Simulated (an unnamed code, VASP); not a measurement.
# One calculation of CoCl3, two programs

Contents of INCAR:

```
SYSTEM = CoCl3
PREC = Accurate ; ENCUT = 520
EDIFF = 1E-6 ; ISMEAR = 0
SIGMA = 0.05 ; LREAL = .FALSE.
LASPH = .TRUE. ; NELM = 150
ALGO = Normal ; ISIF = 2
LWAVE = .FALSE. ; LCHARG = .FALSE.
ISPIN = 2 ; MAGMOM = 2.66 -0.1 -0.1 -0.1
LORBIT = 11 ; LMAXMIX = 4
LDAU = .TRUE. ; LDAUTYPE = 2
LDAUL = 2 -1 ; LDAUU = 3.3 0
LDAUJ = 0 0 ; LDAUPRINT = 1
GGA = PE ; NBANDS = 27
```

KPOINTS

```
Automatic mesh
0
G
  6 6 6
  0 0 0
```

POSCAR

```
CoCl3
1.0
    4.7469293279      0.0000000000      0.0000000000
    0.0000000000      4.7469293279      0.0000000000
    0.0000000000      0.0000000000      4.7469293279
Co Cl
1 3
Direct
    0.0000000000      0.0000000000      0.0000000000
    0.5000000000      0.0000000000      0.0000000000
    0.0000000000      0.0000000000      0.5000000000
    0.0000000000      0.5000000000      0.0000000000
```

Input for the unnamed code:

```yaml
crystal:
  lattice:
    - [4.7469293279, 0.0, 0.0]
    - [0.0, 4.7469293279, 0.0]
    - [0.0, 0.0, 4.7469293279]
  atoms:
    - { symbol: Co, position: [0.0, 0.0, 0.0], spin: 2.68 }
    - { symbol: Cl, position: [0.5, 0.0, 0.0] }
    - { symbol: Cl, position: [0.0, 0.0, 0.5] }
    - { symbol: Cl, position: [0.0, 0.5, 0.0] }
basis:
  ecutwfc: 420
  ecutrho_ratio: 4
kpoints:
  mp_grid: { grid: [6, 6, 6] }
hamiltonian:
  xc: pbe
  hubbard:
    sites:
      - { species: Co, l: d, u_eff: 3.3, starting_ns: start.occupation_matrices }
    ns_hold: { iters: 6 }
scf:
  occupations: { method: gaussian, width: 0.05 }
  lower_state_search: "off"
output:
  forces: true
  stress: true
  eigenvalues: true
  populations: true
  hubbard: { sites: [{ species: Co, l: d }] }
magnetization:
  spin_polarized: true
```

Alike in both runs: task single point; functional PBE; k mesh 6 × 6 × 6; occupations gaussian, width 0.05 eV; collinear spin; Hubbard terms Co d U = 3.3 eV.

|  | VASP | unnamed code |
| --- | --- | --- |
| version | VASP 6.6.1 | unnamed code |
| potentials or method | VASP PAW PBE potentials, release 64 (Co, Cl) | scalar-relativistic, plane waves, PAW |
| plane-wave cutoff (eV) | 520 | 420 |
| valence electrons in the cell | 30 | 38 |

VASP gave:

| Property | Result |
| --- | --- |
| gap on the k mesh at the Fermi level (eV) | none |
| pressure (GPa) | -0.2 |
| net moment per atom (μB) | 0.85 |
| size of the moment on the site where the two differ most (μB) | 2.57 |

**Question.** What did the unnamed code give for the same quantities?

**Answer.** gap on the k mesh at the Fermi level (eV): none; pressure (GPa): 0.7; net moment per atom (μB): 0.55; size of the moment on the site where the two differ most (μB): 2.42.

The net moments are unlike, so the other rows may belong to different states. Site moments also hang on the region over which each program counts them. The programs project onto different local orbitals, so the same U acts differently, and such runs can settle in different states. A gap of «none» marks a metal or a gap that the smearing closes. VASP's potentials hold 30 valence electrons a cell and the unnamed code's 38, so a difference there can come from the potentials and not from the codes. The unnamed code's warnings: filled band counts differ across k points, symmetry narrowed by occupation matrices.

Cost of the runs:

|  | unnamed code | VASP |
| --- | --- | --- |
| wall time | 55 s | not given |
| run on | 2 threads | 1 core |
| processor | Arm Neoverse V2 | virtual AMD Turin |
| launch command | `dft run input.yaml --threads 2 --pin off --max-ram 2662MiB --backend cpu --events-out ev --progress --plain --runs-dir out` | `mpirun -np 1 vasp_std > vasp.out` |

Each time is that of a single run on a shared host, so it is rough. A time includes anything else that the run computed. The unnamed code was a development build. These times show the scale of the cost.
